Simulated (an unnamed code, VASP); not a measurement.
**Two plane-wave programs on B5Pt**

Contents of INCAR:

```
  ALGO = Normal
  EDIFF = 1E-6
  EDIFFG = -0.04
  ENCUT = 600
  GGA = PE
  IBRION = 2
  ISIF = 3
  ISMEAR = 0
  LASPH = True
  LCHARG = False
  LREAL = False
  LWAVE = False
  NELM = 100
  NSW = 90
  PREC = Accurate
  SIGMA = 0.1
```

File KPOINTS:

```
k-points
0
Gamma
  6 6 6
```

File POSCAR:

```
B5Pt
1.0
    0.0000000000      3.0978985400      3.0978985400
    3.0978985400      0.0000000000      3.0978985400
    3.0978985400      3.0978985400      0.0000000000
B Pt
5 1
Direct
    0.0825391900      0.0825391900      0.0825391900
    0.0825391900      0.0825391900      0.7523824200
    0.0825391900      0.7523824200      0.0825391900
    0.7523824200      0.0825391900      0.0825391900
    0.5000000000      0.5000000000      0.5000000000
    0.2500000000      0.2500000000      0.2500000000
```

Input for the unnamed code:

```yaml
crystal:
  lattice:
    - [0.0, 3.09789854, 3.09789854]
    - [3.09789854, 0.0, 3.09789854]
    - [3.09789854, 3.09789854, 0.0]
  atoms:
    - { symbol: B, position: [0.08253919, 0.08253919, 0.08253919] }
    - { symbol: B, position: [0.08253919, 0.08253919, 0.75238242] }
    - { symbol: B, position: [0.08253919, 0.75238242, 0.08253919] }
    - { symbol: B, position: [0.75238242, 0.08253919, 0.08253919] }
    - { symbol: B, position: [0.5, 0.5, 0.5] }
    - { symbol: Pt, position: [0.25, 0.25, 0.25] }
basis:
  ecutwfc: 420
kpoints:
  mp_grid: { grid: [6, 6, 6] }
hamiltonian:
  xc: pbe
scf:
  occupations: { method: gaussian, width: 0.1 }
  lower_state_search: "off"
output:
  forces: true
  stress: true
  eigenvalues: true
relax:
  adjacent_minimum: "off"
  f_tol: 0.04
  max_steps: 70
  cell: { stress_tol: 0.4 }
```

Alike in both runs: task relaxation of cell and atoms; functional PBE; k mesh 6 × 6 × 6; occupations gaussian, width 0.1 eV; no spin polarisation.

```csv
,VASP,unnamed code
version,VASP 6.6.1,unnamed code
potentials or method,"VASP PAW PBE potentials, release 64 (B, Pt), cutoff 600 eV","scalar-relativistic, plane waves, PAW"
valence electrons in the cell,25,33
```

|  | VASP | unnamed code | unnamed code less VASP |
| --- | --- | --- | --- |
| gap on the k mesh at the Fermi level, each at its own relaxed structure (eV) | none | none | - |
| relaxed volume (Å³/atom) | 14.12 | 14.09 | -0.027 |
| relaxed cell length with the largest relative difference (Å) | 4.930 | 4.927 | -0.0032 |

A gap of «none» marks a metal or a gap that the smearing closes. VASP's potentials hold 25 valence electrons a cell and the unnamed code's 33, so a difference there can come from the potentials and not from the codes.

Neither program's run includes spin-orbit coupling. Noted on VASP's run: the volume moved by over 15 %.

Time and hardware:

- unnamed code: 21 s of wall time on 1 thread of an Arm Neoverse V2, started by `dft run input.yaml --threads 1 --pin off --max-ram 2560MiB --backend cpu --events-out ev --progress --plain --runs-dir out`.

Each time is that of a single run on a host shared with other jobs, which can slow it. The unnamed code's time covers its whole relaxation, of 9 steps. The unnamed code was a development build. These times show the scale of the cost.
